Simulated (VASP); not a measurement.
## WC: single point with r2SCAN+D3(BJ)

WC:

```
W C
1.0
     0.00000    2.19268    2.19268
     2.19268    0.00000    2.19268
     2.19268    2.19268    0.00000
W C
1 1
Direct
  0.00000 0.00000 0.00000
  0.50000 0.50000 0.50000
```

```
Program             : VASP 6.6.1
Task                : single point
Functional          : r2SCAN
Dispersion          : D3(BJ)
Potentials or basis : VASP PAW PBE potentials, release 64 (W_sv, C_h)
Cutoff              : 1430 eV
k mesh              : 11 × 11 × 11
Occupations         : gaussian, width 0.1 eV
Spin                : no spin polarisation
```

```yaml
Pressure: -7.0 GPa
Band_gap_on_the_k_mesh: zero (bands 9 and 10 overlap by 3.21 eV)
Dispersion_energy_per_atom: -0.215 eV
```

Levels at points of the mesh, in eV from the Fermi level:
```tsv
k point	band 7	band 8	band 9	band 10	band 11	band 12
(0.00, 0.00, 0.00)	-2.86	-2.86	-1.17	-1.17	-1.17	-1.05
```

Run time: 8.8 min on 1 thread of AMD EPYC 7R43 64-Core Processor (Zen 3), with other jobs on the host, peak memory 0.3 GiB.

Caveat: the cell stands under tension; the PAW data sets were made with another functional, which shifts forces and pressure a little; spin-orbit coupling is left out, which moves the levels of the heavy elements.
